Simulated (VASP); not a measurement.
# GaAs (F-43m) in VASP: relaxation of cell and atoms with LDA

Aim: the relaxation of cell and atoms of GaAs with LDA.

All numbers are computed with VASP 6.6.1; they aren't measurements. Logs are shortened: lines on timing, memory, paths and dates and some standing lists are left out, and cuts for length are marked.

## Step 1: The cell of the first run

The structure is cubic, space group F-43m (No. 216). Conventional cell: a = 5.602 Å, b = 5.602 Å, c = 5.602 Å, α = 90.00°, β = 90.00°, γ = 90.00°. Within 3.2 Å of Ga (site symmetry -43m) lie 4 As at 2.43 Å. As (site symmetry -43m) has 4 Ga at 2.43 Å within 3.2 Å.

## Step 2: Relaxation of cell and atoms, LDA

File INCAR:

```
SYSTEM = GaAs
  PREC = Accurate
  ENCUT = 500
  EDIFF = 1E-7
  ISMEAR = 0
  SIGMA = 0.05
  LREAL = .False.
  LASPH = .True.
  NELM = 120
  ALGO = Normal
  ISIF = 3
  LWAVE = .False.
  LCHARG = .False.
  GGA = CA
  IBRION = 2
  NSW = 80
  EDIFFG = -0.003
  GGA_COMPAT = .False.
  NELMIN = 4
```

File KPOINTS:

```
regular mesh
0
Gamma
  8 8 8
  0 0 0
```

File POSCAR:

```
GaAs
1.0
    0.0000000000      2.8010500000      2.8010500000
    2.8010500000      0.0000000000      2.8010500000
    2.8010500000      2.8010500000      0.0000000000
Ga As
1 1
Direct
    0.0000000000      0.0000000000      0.0000000000
    0.2500000000      0.2500000000      0.2500000000
```

Potentials or basis: VASP PAW LDA potentials, release 64 (Ga_d, As).

Launch:

```bash
$ cat potpaw_LDA.64/Ga_d/POTCAR potpaw_LDA.64/As/POTCAR > POTCAR
$ mpirun -np 1 vasp_std > vasp.out
```

OUTCAR:

```text
SYSTEM = GaAs
   PREC = Accurate
   ENCUT = 500
   EDIFF = 1E-7
   ISMEAR = 0
   LREAL = .False.
   LASPH = .True.
   NELM = 120
   ISIF = 3
   GGA = CA
   IBRION = 2
   NSW = 80
   EDIFFG = -0.003
   NELMIN = 4

 ion  position               nearest neighbor table
   1  0.000  0.000  0.000-   2 2.43   2 2.43   2 2.43   2 2.43
   2  0.250  0.250  0.250-   1 2.43   1 2.43   1 2.43   1 2.43

  LATTYP: Found a face centered cubic cell.
 ALAT       =     5.6021000000

  Lattice vectors:

 A1 = (   0.0000000000,   2.8010500000,   2.8010500000)
 A2 = (   2.8010500000,   0.0000000000,   2.8010500000)
 A3 = (   2.8010500000,   2.8010500000,   0.0000000000)

Analysis of symmetry for initial positions (statically):
=====================================================================
 Subroutine PRICEL returns:
 Original cell was already a primitive cell.

 Routine SETGRP: Setting up the symmetry group for a
 face centered cubic supercell.

 Subroutine GETGRP returns: Found 24 space group operations
 (whereof 24 operations were pure point group operations)
 out of a pool of 48 trial point group operations.

The static configuration has the point symmetry T_d .

Analysis of symmetry for dynamics (positions and initial velocities):
=====================================================================
 Subroutine PRICEL returns:
 Original cell was already a primitive cell.

 Routine SETGRP: Setting up the symmetry group for a
 face centered cubic supercell.

 Subroutine GETGRP returns: Found 24 space group operations
 (whereof 24 operations were pure point group operations)
 out of a pool of 48 trial point group operations.

The dynamic configuration has the point symmetry T_d .

 Subroutine INISYM returns: Found 24 space group operations
 (whereof 24 operations are pure point group operations),
 and found     1 'primitive' translations

----------------------------------------------------------------------------------------

                                     Primitive cell

  volume of cell :      43.9534

  direct lattice vectors                    reciprocal lattice vectors
     0.000000000  2.801050000  2.801050000    -0.178504489  0.178504489  0.178504489
     2.801050000  0.000000000  2.801050000     0.178504489 -0.178504489  0.178504489
     2.801050000  2.801050000  0.000000000     0.178504489  0.178504489 -0.178504489

  length of vectors
     3.961282899  3.961282899  3.961282899     0.309178845  0.309178845  0.309178845

  position of ions in fractional coordinates (direct lattice)
     0.000000000  0.000000000  0.000000000
     0.250000000  0.250000000  0.250000000

  ion indices of the primitive-cell ions
   primitive index   ion index
                 1           1
                 2           2

----------------------------------------------------------------------------------------

 KPOINTS: regular mesh

Automatic generation of k-mesh.
 Grid dimensions read from file:
 generate k-points for:    8    8    8

 Generating k-lattice:

  Cartesian coordinates                     Fractional coordinates (reciprocal lattice)
    -0.022313061  0.022313061  0.022313061     0.125000000  0.000000000  0.000000000
     0.022313061 -0.022313061  0.022313061     0.000000000  0.125000000  0.000000000
     0.022313061  0.022313061 -0.022313061     0.000000000  0.000000000  0.125000000

  Length of vectors
     0.038647356  0.038647356  0.038647356

  Shift w.r.t. Gamma in fractional coordinates (k-lattice)
     0.000000000  0.000000000  0.000000000

 Subroutine IBZKPT returns following result:
 ===========================================

 Found     29 irreducible k-points:

 Following reciprocal coordinates:
            Coordinates               Weight
  0.000000  0.000000  0.000000      1.000000
  0.125000  0.000000  0.000000      8.000000
  0.250000  0.000000  0.000000      8.000000
  0.375000  0.000000  0.000000      8.000000
  0.500000  0.000000  0.000000      4.000000
  0.125000  0.125000  0.000000      6.000000
[... 16 lines left out ...]
  0.500000  0.250000  0.125000     48.000000
 -0.375000  0.250000  0.125000     24.000000
 [... further k-points ...]
   k-points           NKPTS =     29   k-points in BZ     NKDIM =     29   number of bands    NBANDS=     13
   number of dos      NEDOS =    301   number of ions     NIONS =      2
   total plane-waves  NPLWV =  27000
   dimension x,y,z NGX =    30 NGY =   30 NGZ =   30
   dimension x,y,z NGXF=    60 NGYF=   60 NGZF=   60
   ions per type =               1   1
   NGX,Y,Z   is equivalent  to a cutoff of  12.59, 12.59, 12.59 a.u.
   NGXF,Y,Z  is equivalent  to a cutoff of  25.18, 25.18, 25.18 a.u.
 SYSTEM =  GaAs
   PREC   = accura    normal or accurate (medium, high low for compatibility)
   ISTART =      0    job   : 0-new  1-cont  2-samecut
   ICHARG =      2    charge: 1-file 2-atom 10-const
   ISPIN  =      1    spin polarized calculation?
   LNONCOLLINEAR =      F non collinear calculations
   LSORBIT =      F    spin-orbit coupling
   LASPH  =      T    aspherical Exc in radial PAW
   ENCUT  =  500.0 eV  36.75 Ry    6.06 a.u.   7.22  7.22  7.22*2*pi/ulx,y,z
   NELM   =    120;   NELMIN=  4; NELMDL= -5     # of ELM steps
   EDIFF  = 0.1E-06   stopping-criterion for ELM
   LREAL  =      F    real-space projection
   EDIFFG = -.3E-02   stopping-criterion for IOM
   NSW    =     80    number of steps for IOM
   IBRION =      2    ionic relax: 0-MD 1-quasi-New 2-CG
   NFREE  =      1    steps in history (QN), initial steepest desc. (CG)
   ISIF   =      3    stress and relaxation
   ISYM   =      2    0-nonsym 1-usesym 2-fastsym
   POTIM  = 0.5000    time-step for ionic-motion
   TEBEG  =    0.0;   TEEND  =   0.0 temperature during run
   PSTRESS=    0.0 pullay stress
   NELECT =      18.0000    total number of electrons
   NUPDOWN=      -1.0000    fix difference up-down
   EMIN   =  10.00;   EMAX   =-10.00  energy-range for DOS
   EFERMI =   0.00;   METHOD = LEGACY
   ISMEAR =     0;   SIGMA  =   0.05  broadening in eV -4-tet -1-fermi 0-gaus
   EFERMI_NEDOS =   21; number of points for ismear=-14 and -15
   IALGO  =     38    algorithm
   IMIX   =      4    mixing-type and parameters
     AMIX     =   0.40;   BMIX     =  1.00
     AMIX_MAG =   1.60;   BMIX_MAG =  1.00
  volume/ion in A,a.u.               =      21.98       148.31
  Fermi-wavevector in a.u.,A,eV,Ry     =   1.215723  2.297384 20.109188  1.477984
  Thomas-Fermi vector in A             =   2.351101
   LORBIT       =      0    0 simple, 1 ext, 2 COOP (PROOUT), +10 PAW based schemes
   GGA     = CA    functional components
   LHFCALC =     F    Hartree Fock is set to
   AEXX    =    0.0000 exact exchange contribution
   IVDW    =     0    specifies the selected vdW correction
   LEPSILON=     F    determine dielectric tensor
   LRPA    =     F    only Hartree local field effects (RPA)
 conjugate gradient relaxation of ions
 non-spin polarized calculation
 Gauss-broadening in eV      SIGMA  =   0.05
  energy-cutoff  :      500.00
  volume of cell :       43.95
 maximum number of plane-waves:      1139
 NGX is ok and might be reduce to    30

--------------------------------------- Ionic step        1  -------------------------------------------

 number of electron      18.0000013 magnetization

 Free energy of the ion-electron system (eV)
  ---------------------------------------------------
  ext. energy  EPLUGINS =         0.00000000
  ---------------------------------------------------
  free energy    TOTEN  =        -9.63674668 eV

  energy without entropy =       -9.63674668  energy(sigma->0) =       -9.63674668

 E-fermi :   4.3485     XC(G=0): -10.0337

 val. band max:        4.0688944661   @ k =   0.0000   0.0000   0.0000
 cond. band min:       4.6084321578   @ k =   0.0000   0.0000   0.0000
 fundamental gap:      0.5395376918
 Fermi energy:         4.3485095373

 k-point     1 :       0.0000    0.0000    0.0000
  band No.  band energies     occupation
      1     -10.9141      2.00000
      2     -10.9141      2.00000
      3     -10.9141      2.00000
      4     -10.8292      2.00000
      5     -10.8292      2.00000
      6      -8.8963      2.00000
      7       4.0689      2.00000
      8       4.0689      2.00000
      9       4.0689      2.00000
     10       4.6084      0.00000
     11       7.7478      0.00000
     12       7.7478      0.00000
     13       7.7478      0.00000

 k-point     2 :       0.1250    0.0000    0.0000
  band No.  band energies     occupation
      1     -10.9288      2.00000
      2     -10.9103      2.00000
      3     -10.9103      2.00000
      4     -10.8294      2.00000
      5     -10.8294      2.00000
      6      -8.7066      2.00000
      7       2.0601      2.00000
      8       3.8199      2.00000
      9       3.8199      2.00000
     10       5.6656      0.00000
     11       8.1089      0.00000
[... 484 lines left out ...]
 POSITION                                       TOTAL-FORCE (eV/Angst)
 -----------------------------------------------------------------------------------
      0.00000      0.00000      0.00000        -0.000000     -0.000000     -0.000000
      1.40272      1.40272      1.40272         0.000000      0.000000      0.000000
 -----------------------------------------------------------------------------------
    total drift:                               -0.000001     -0.000001     -0.000000

  FREE ENERGIE OF THE ION-ELECTRON SYSTEM (eV)
  ---------------------------------------------------
  free  energy   TOTEN  =        -9.6369518375 eV

  energy  without entropy=       -9.6369518375  energy(sigma->0) =       -9.63695184

--------------------------------------- Ionic step        5  -------------------------------------------

 number of electron      18.0000011 magnetization

 Free energy of the ion-electron system (eV)
  ---------------------------------------------------
  ext. energy  EPLUGINS =         0.00000000
  ---------------------------------------------------
  free energy    TOTEN  =        -9.63695241 eV

  energy without entropy =       -9.63695241  energy(sigma->0) =       -9.63695241

 E-fermi :   4.2858     XC(G=0): -10.0135

 val. band max:        4.0241443876   @ k =   0.0000   0.0000   0.0000
 cond. band min:       4.5289299270   @ k =   0.0000   0.0000   0.0000
 fundamental gap:      0.5047855394
 Fermi energy:         4.2858409528

 k-point     1 :       0.0000    0.0000    0.0000
  band No.  band energies     occupation
      1     -10.9497      2.00000
      2     -10.9497      2.00000
      3     -10.9497      2.00000
      4     -10.8660      2.00000
      5     -10.8660      2.00000
      6      -8.9073      2.00000
      7       4.0241      2.00000
      8       4.0241      2.00000
      9       4.0241      2.00000
     10       4.5289      0.00000
     11       7.7021      0.00000
     12       7.7021      0.00000
     13       7.7021      0.00000

 k-point     2 :       0.1250    0.0000    0.0000
  band No.  band energies     occupation
      1     -10.9641      2.00000
      2     -10.9460      2.00000
      3     -10.9460      2.00000
      4     -10.8662      2.00000
      5     -10.8662      2.00000
      6      -8.7189      2.00000
      7       2.0132      2.00000
      8       3.7770      2.00000
      9       3.7770      2.00000
     10       5.5987      0.00000
     11       8.0611      0.00000
[... 376 lines left out ...]
 POSITION                                       TOTAL-FORCE (eV/Angst)
 -----------------------------------------------------------------------------------
      0.00000      0.00000      0.00000         0.000000      0.000000      0.000000
      1.40265      1.40265      1.40265        -0.000000     -0.000000     -0.000000
 -----------------------------------------------------------------------------------
    total drift:                               -0.000001     -0.000001     -0.000000

  FREE ENERGIE OF THE ION-ELECTRON SYSTEM (eV)
  ---------------------------------------------------
  free  energy   TOTEN  =        -9.6369524092 eV

  energy  without entropy=       -9.6369524092  energy(sigma->0) =       -9.63695241

 reached required accuracy - stopping structural energy minimisation
```

It took 42 s on 1 thread of Intel Xeon (Emerald Rapids), shared host; peak memory 0.16 GiB.

What came out:

| Quantity | Value |
| --- | --- |
| Free energy | -9.6370 eV |
| Relaxed volume | 22.08 Å³/atom |
| Relaxed cell | a = 3.967 Å, b = 3.967 Å, c = 3.967 Å, α = 60.00°, β = 60.00°, γ = 60.00° |
| Space group after relaxing (to 0.1 Å) | F-43m (No. 216) |
| Energy gained by relaxing | 0.1 meV/atom |
| Ionic steps | 5 |
| Pressure after relaxing | 0.0 GPa |
| Band gap on the k mesh | 0.50 eV |

The path:
| step | energy change (eV) | largest force (eV/Å) | pressure (GPa) | volume (Å³) |
| --- | --- | --- | --- | --- |
| 1 | 0.0000 | 0.0000 | 0.34 | 43.95 |
| 2 | -0.0002 | 0.0000 | -0.17 | 44.25 |
| 3 | -0.0002 | 0.0000 | 0.02 | 44.15 |
| 4 | -0.0002 | 0.0000 | -0.03 | 44.16 |
| 5 | -0.0002 | 0.0000 | 0.01 | 44.15 |

Final structure:
```
Ga As
1.0
     0.00000    2.80530    2.80530
     2.80530    0.00000    2.80530
     2.80530    2.80530    0.00000
Ga As
1 1
Direct
  0.00000 0.00000 0.00000
  0.25000 0.25000 0.25000
```

Caveat: semilocal functionals underestimate gaps, and a narrow one can read as zero.
